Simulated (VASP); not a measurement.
# Co2O (Pnnm) in VASP: single point with r2SCAN

Aim: the single point of Co2O with r2SCAN.

All numbers are computed with VASP 6.6.1; they aren't measurements. Logs are shortened: lines on timing, memory, paths and dates and some standing lists are left out, and cuts for length are marked.

## Step 1: The cell of the first run

The structure is orthorhombic, space group Pnnm (No. 58). Conventional cell: a = 4.272 Å, b = 4.529 Å, c = 2.806 Å, α = 90.00°, β = 90.00°, γ = 90.00°. Within 2.5 Å of Co (site symmetry m) lie 3 O at 1.85 to 1.91 Å. Within 2.5 Å of O (site symmetry 2/m) lie 6 Co at 1.85 to 1.91 Å.

## Step 2: Single point, r2SCAN

The input, POSCAR:

```
Co2O
1.0
    2.8058730000      0.0000000000      0.0000000000
    0.0000000000      4.5287290000      0.0000000000
    0.0000000000      0.0000000000      4.2717900000
Co O
4 2
Direct
    0.0000000000      0.3250000000      0.2610000000
    0.5000000000      0.1750000000      0.7610000000
    0.0000000000      0.6750000000      0.7390000000
    0.5000000000      0.8250000000      0.2390000000
    0.0000000000      0.0000000000      0.0000000000
    0.5000000000      0.5000000000      0.5000000000
```

The input, INCAR.step1:

```
PREC = Accurate
ENCUT = 520
ISMEAR = -1
SIGMA = 0.1
LREAL = F
LASPH = T
NELM = 100
NBANDS = 33
GGA = PE
ALGO = Normal
EDIFF = 1E-4
LWAVE = T
LCHARG = F
```

The input, INCAR.step2:

```
PREC = Accurate
ENCUT = 520
EDIFF = 1E-7
ISMEAR = -1
SIGMA = 0.1
LREAL = F
LASPH = T
NELM = 100
ALGO = Normal
ISIF = 2
LWAVE = F
LCHARG = F
METAGGA = R2SCAN
LMIXTAU = T
NBANDS = 33
ISTART = 1
```

The input, KPOINTS:

```
regular mesh
0
Gamma
  11 7 7
```

Potentials or basis: VASP PAW PBE potentials, release 64 (Co, O).

On the command line:

```bash
$ cat potpaw_PBE.64/Co/POTCAR potpaw_PBE.64/O/POTCAR > POTCAR
$ cp INCAR.step1 INCAR
$ mpirun -np 1 vasp_std > vasp.out
$ cp INCAR.step2 INCAR
$ mpirun -np 1 vasp_std > vasp.out
```

OUTCAR:

```text
PREC = Accurate
   ENCUT = 520
   EDIFF = 1E-7
   ISMEAR = -1
   LREAL = F
   LASPH = T
   NELM = 100
   ISIF = 2
   METAGGA = R2SCAN
   ISTART = 1

 ion  position               nearest neighbor table
   1  0.000  0.325  0.261-   5 1.85   6 1.91   6 1.91   3 2.58   2 2.64   2 2.64   2 2.64   2 2.64
                             4 2.67   4 2.67   4 2.67   4 2.67   3 2.74
   2  0.500  0.175  0.761-   6 1.85   5 1.91   5 1.91   4 2.58   1 2.64   1 2.64   1 2.64   1 2.64
                             3 2.67   3 2.67   3 2.67   3 2.67   4 2.74
   3  0.000  0.675  0.739-   5 1.85   6 1.91   6 1.91   1 2.58   4 2.64   4 2.64   4 2.64   4 2.64
                             2 2.67   2 2.67   2 2.67   2 2.67   1 2.74
   4  0.500  0.825  0.239-   6 1.85   5 1.91   5 1.91   2 2.58   3 2.64   3 2.64   3 2.64   3 2.64
                             1 2.67   1 2.67   1 2.67   1 2.67   2 2.74
   5  0.000  0.000  0.000-   1 1.85   3 1.85   2 1.91   4 1.91   2 1.91   4 1.91
   6  0.500  0.500  0.500-   2 1.85   4 1.85   3 1.91   1 1.91   1 1.91   3 1.91

  LATTYP: Found a simple orthorhombic cell.
 ALAT       =     2.8058730000
 B/A-ratio  =     1.5224459553
 C/A-ratio  =     1.6140178119

  Lattice vectors:

 A1 = (  -2.8058730000,   0.0000000000,   0.0000000000)
 A2 = (   0.0000000000,   0.0000000000,   4.2717900000)
 A3 = (   0.0000000000,   4.5287290000,   0.0000000000)

Analysis of symmetry for initial positions (statically):
=====================================================================
 Subroutine PRICEL returns:
 Original cell was already a primitive cell.

 Routine SETGRP: Setting up the symmetry group for a
 simple orthorhombic supercell.

 Subroutine GETGRP returns: Found  8 space group operations
 (whereof  4 operations were pure point group operations)
 out of a pool of  8 trial point group operations.

The static configuration has the point symmetry C_2h.
 The point group associated with its full space group is D_2h.

Analysis of symmetry for dynamics (positions and initial velocities):
=====================================================================
 Subroutine PRICEL returns:
 Original cell was already a primitive cell.

 Routine SETGRP: Setting up the symmetry group for a
 simple orthorhombic supercell.

 Subroutine GETGRP returns: Found  8 space group operations
 (whereof  4 operations were pure point group operations)
 out of a pool of  8 trial point group operations.

The dynamic configuration has the point symmetry C_2h.
 The point group associated with its full space group is D_2h.

 Subroutine INISYM returns: Found  8 space group operations
 (whereof  4 operations are pure point group operations),
 and found     1 'primitive' translations

----------------------------------------------------------------------------------------

                                     Primitive cell

  volume of cell :      54.2818

  direct lattice vectors                    reciprocal lattice vectors
     2.805873000  0.000000000  0.000000000     0.356395318  0.000000000  0.000000000
     0.000000000  4.528729000  0.000000000     0.000000000  0.220812506  0.000000000
     0.000000000  0.000000000  4.271790000     0.000000000  0.000000000  0.234093904

  length of vectors
     2.805873000  4.528729000  4.271790000     0.356395318  0.220812506  0.234093904

  position of ions in fractional coordinates (direct lattice)
     0.000000000  0.325000000  0.261000000
     0.500000000  0.175000000  0.761000000
     0.000000000  0.675000000  0.739000000
     0.500000000  0.825000000  0.239000000
     0.000000000  0.000000000  0.000000000
     0.500000000  0.500000000  0.500000000

  ion indices of the primitive-cell ions
   primitive index   ion index
                 1           1
                 2           2
                 3           3
                 4           4
                 5           5
                 6           6

----------------------------------------------------------------------------------------

 KPOINTS: regular mesh

Automatic generation of k-mesh.
 Grid dimensions read from file:
 generate k-points for:   11    7    7

 Generating k-lattice:

  Cartesian coordinates                     Fractional coordinates (reciprocal lattice)
     0.032399574  0.000000000  0.000000000     0.090909091  0.000000000  0.000000000
     0.000000000  0.031544644  0.000000000     0.000000000  0.142857143  0.000000000
     0.000000000  0.000000000  0.033441986     0.000000000  0.000000000  0.142857143

  Length of vectors
     0.032399574  0.031544644  0.033441986

  Shift w.r.t. Gamma in fractional coordinates (k-lattice)
     0.000000000  0.000000000  0.000000000

 Subroutine IBZKPT returns following result:
 ===========================================

 Found     96 irreducible k-points:

 Following reciprocal coordinates:
            Coordinates               Weight
  0.000000  0.000000  0.000000      1.000000
  0.090909  0.000000  0.000000      2.000000
  0.181818  0.000000  0.000000      2.000000
  0.272727  0.000000  0.000000      2.000000
  0.363636  0.000000  0.000000      2.000000
  0.454545  0.000000  0.000000      2.000000
[... 16 lines left out ...]
  0.363636  0.428571  0.000000      4.000000
  0.454545  0.428571  0.000000      4.000000
 [... further k-points ...]
   k-points           NKPTS =     96   k-points in BZ     NKDIM =     96   number of bands    NBANDS=     33
   number of dos      NEDOS =    301   number of ions     NIONS =      6
   total plane-waves  NPLWV =  27648
   dimension x,y,z NGX =    24 NGY =   36 NGZ =   32
   dimension x,y,z NGXF=    48 NGYF=   72 NGZF=   64
   ions per type =               4   2
   NGX,Y,Z   is equivalent  to a cutoff of  14.22, 13.22, 12.45 a.u.
   NGXF,Y,Z  is equivalent  to a cutoff of  28.44, 26.43, 24.91 a.u.
 SYSTEM =  unknown system
   PREC   = accura    normal or accurate (medium, high low for compatibility)
   ISTART =      1    job   : 0-new  1-cont  2-samecut
   ICHARG =      0    charge: 1-file 2-atom 10-const
   ISPIN  =      1    spin polarized calculation?
   LNONCOLLINEAR =      F non collinear calculations
   LSORBIT =      F    spin-orbit coupling
   LASPH  =      T    aspherical Exc in radial PAW
   ENCUT  =  520.0 eV  38.22 Ry    6.18 a.u.   5.22  8.42  7.94*2*pi/ulx,y,z
   NELM   =    100;   NELMIN=  2; NELMDL=  0     # of ELM steps
   EDIFF  = 0.1E-06   stopping-criterion for ELM
   LREAL  =      F    real-space projection
   EDIFFG = 0.1E-05   stopping-criterion for IOM
   NSW    =      0    number of steps for IOM
   IBRION =     -1    ionic relax: 0-MD 1-quasi-New 2-CG
   NFREE  =      0    steps in history (QN), initial steepest desc. (CG)
   ISIF   =      2    stress and relaxation
   ISYM   =      2    0-nonsym 1-usesym 2-fastsym
   POTIM  = 0.5000    time-step for ionic-motion
   TEBEG  =    0.0;   TEEND  =   0.0 temperature during run
   PSTRESS=    0.0 pullay stress
   NELECT =      48.0000    total number of electrons
   NUPDOWN=      -1.0000    fix difference up-down
   EMIN   =  10.00;   EMAX   =-10.00  energy-range for DOS
   EFERMI =   0.00;   METHOD = LEGACY
   ISMEAR =    -1;   SIGMA  =   0.10  broadening in eV -4-tet -1-fermi 0-gaus
   EFERMI_NEDOS =   21; number of points for ismear=-14 and -15
   IALGO  =     38    algorithm
   IMIX   =      4    mixing-type and parameters
     AMIX     =   0.40;   BMIX     =  1.00
     AMIX_MAG =   1.60;   BMIX_MAG =  1.00
  volume/ion in A,a.u.               =       9.05        61.05
  Fermi-wavevector in a.u.,A,eV,Ry     =   1.571341  2.969404 33.594324  2.469113
  Thomas-Fermi vector in A             =   2.672940
   LORBIT       =      0    0 simple, 1 ext, 2 COOP (PROOUT), +10 PAW based schemes
   METAGGA = R2SCAN    functional components
   LHFCALC =     F    Hartree Fock is set to
   AEXX    =    0.0000 exact exchange contribution
   IVDW    =     0    specifies the selected vdW correction
   LEPSILON=     F    determine dielectric tensor
   LRPA    =     F    only Hartree local field effects (RPA)
 non-spin polarized calculation
  energy-cutoff  :      520.00
  volume of cell :       54.28
 maximum number of plane-waves:      1480
 NGX is ok and might be reduce to    24
   NGX = 11   NGY = 17   NGZ = 15

 number of electron      48.0000000 magnetization

 Free energy of the ion-electron system (eV)
  ---------------------------------------------------
  ext. energy  EPLUGINS =         0.00000000
  ---------------------------------------------------
  free energy    TOTEN  =       -63.68577069 eV

  energy without entropy =      -63.45169365  energy(sigma->0) =      -63.56873217

 E-fermi :  10.7816     XC(G=0): -14.3084

 val. band max:       10.7780043745   @ k =   0.2727   0.2857   0.2857
 cond. band min:      10.7818366754   @ k =   0.0000   0.0000   0.4286
 fundamental gap:      0.0038323009
 Fermi energy:        10.7816369726

 k-point     1 :       0.0000    0.0000    0.0000
  band No.  band energies     occupation
      1     -13.6940      2.00000
      2     -12.8957      2.00000
      3       0.6124      2.00000
      4       0.7003      2.00000
      5       1.6967      2.00000
      6       1.9096      2.00000
[... 25 lines left out ...]
     32      19.6340      0.00000
     33      19.6504      0.00000

 k-point     2 :       0.0909    0.0000    0.0000
  band No.  band energies     occupation
      1     -13.6463      2.00000
      2     -12.8818      2.00000
      3       0.6945      2.00000
      4       0.7779      2.00000
      5       1.5157      2.00000
      6       1.9208      2.00000
[... 25 lines left out ...]
     32      19.6704      0.00000
     33      19.8735      0.00000

 k-point     3 :       0.1818    0.0000    0.0000
  band No.  band energies     occupation
      1     -13.5137      2.00000
      2     -12.8470      2.00000
      3       0.9206      2.00000
      4       0.9887      2.00000
      5       1.0963      2.00000
      6       1.9484      2.00000
[... 25 lines left out ...]
     32      19.7131      0.00000
     33      20.1220      0.00000

 k-point     4 :       0.2727    0.0000    0.0000
  band No.  band energies     occupation
      1     -13.3254      2.00000
      2     -12.8103      2.00000
      3       0.6538      2.00000
      4       1.2335      2.00000
      5       1.2718      2.00000
      6       1.6329      2.00000
[... 25 lines left out ...]
     32      18.9698      0.00000
     33      19.7244      0.00000

 k-point     5 :       0.3636    0.0000    0.0000
  band No.  band energies     occupation
      1     -13.1235      2.00000
      2     -12.7992      2.00000
      3       0.3512      2.00000
      4       0.9779      2.00000
      5       1.5457      2.00000
      6       1.5487      2.00000
[... 604 lines left out ...]
 k-point    22 :       0.2727    0.4286    0.0000
  band No.  band energies     occupation
      1     -13.1182      2.00000
      2     -13.0034      2.00000
      3       0.4424      2.00000
      4       0.5382      2.00000
      5       1.7883      2.00000
      6       1.8788      2.00000
[... 25 lines left out ...]
     32      19.2311      0.00000
     33      19.2936      0.00000

 k-point    23 :       0.3636    0.4286    0.0000
  band No.  band energies     occupation
      1     -12.9884      2.00000
      2     -12.9161      2.00000
      3       0.1385      2.00000
      4       0.2291      2.00000
      5       1.9614      2.00000
      6       1.9795      2.00000
[... 25 lines left out ...]
     32      18.2722      0.00000
     33      19.8993      0.00000

 k-point    24 :       0.4545    0.4286    0.0000
  band No.  band energies     occupation
      1     -12.8987      2.00000
      2     -12.8740      2.00000
      3      -0.0251      2.00000
      4       0.0101      2.00000
      5       2.0428      2.00000
      6       2.0449      2.00000
[... 25 lines left out ...]
     32      17.1654      0.00000
     33      20.6282      0.00000

 [... further k-points ...]

------------------------ aborting loop because EDIFF is reached ----------------------------------------

  FORCE on cell =-STRESS in cart. coord.  units (eV):
  Direction    XX          YY          ZZ          XY          YZ          ZX
  --------------------------------------------------------------------------------------
  -------------------------------------------------------------------------------------
  Total        3.1654084      7.7244217      4.0311292      0.0000000      0.0000000      0.0000000
  in kB       93.4299467    227.9934228    118.9824922      0.0000000      0.0000000      0.0000000
  external PRESSURE =     146.8019539 kB  Pullay stress =       0.0000000 kB

 VOLUME and BASIS-vectors are now :
 -----------------------------------------------------------------------------
  energy-cutoff  :      520.00
  volume of cell :       54.28
      direct lattice vectors                 reciprocal lattice vectors
     2.805873000  0.000000000  0.000000000     0.356395318  0.000000000  0.000000000
     0.000000000  4.528729000  0.000000000     0.000000000  0.220812506  0.000000000
     0.000000000  0.000000000  4.271790000     0.000000000  0.000000000  0.234093904

 POSITION                                       TOTAL-FORCE (eV/Angst)
 -----------------------------------------------------------------------------------
      0.00000      1.47184      1.11494         0.000000     -0.147490     -0.476304
      1.40294      0.79253      3.25083         0.000000      0.147490     -0.476304
      0.00000      3.05689      3.15685         0.000000      0.147490      0.476304
      1.40294      3.73620      1.02096         0.000000     -0.147490      0.476304
      0.00000      0.00000      0.00000         0.000000      0.000000      0.000000
      1.40294      2.26436      2.13590         0.000000      0.000000      0.000000
 -----------------------------------------------------------------------------------
    total drift:                                0.000000      0.000000      0.000000

  FREE ENERGIE OF THE ION-ELECTRON SYSTEM (eV)
  ---------------------------------------------------
  free  energy   TOTEN  =       -63.6857706878 eV

  energy  without entropy=      -63.4516936528  energy(sigma->0) =      -63.56873217
```

Run time: 5.6 min. Hardware: 1 thread of Intel Xeon Platinum 8375C at 2.90GHz (Ice Lake), shared host; peak memory 0.27 GiB.

Results:

- Free energy: -63.6858 eV
- Pressure: 14.7 GPa
- Largest force: 0.499 eV/Å
- Band gap on the k mesh: zero (band 24 reaches 10.98 eV, above the bottom of band 25 at 10.60 eV)

Forces on the atoms (eV/Å):
```
Co   0.000 -0.147 -0.476
Co   0.000  0.147 -0.476
Co   0.000  0.147  0.476
Co   0.000 -0.147  0.476
O    0.000  0.000  0.000
O    0.000  0.000  0.000
```

Caveat: the PAW data sets were made with another functional, which shifts forces and pressure a little; the run has no spin polarisation.
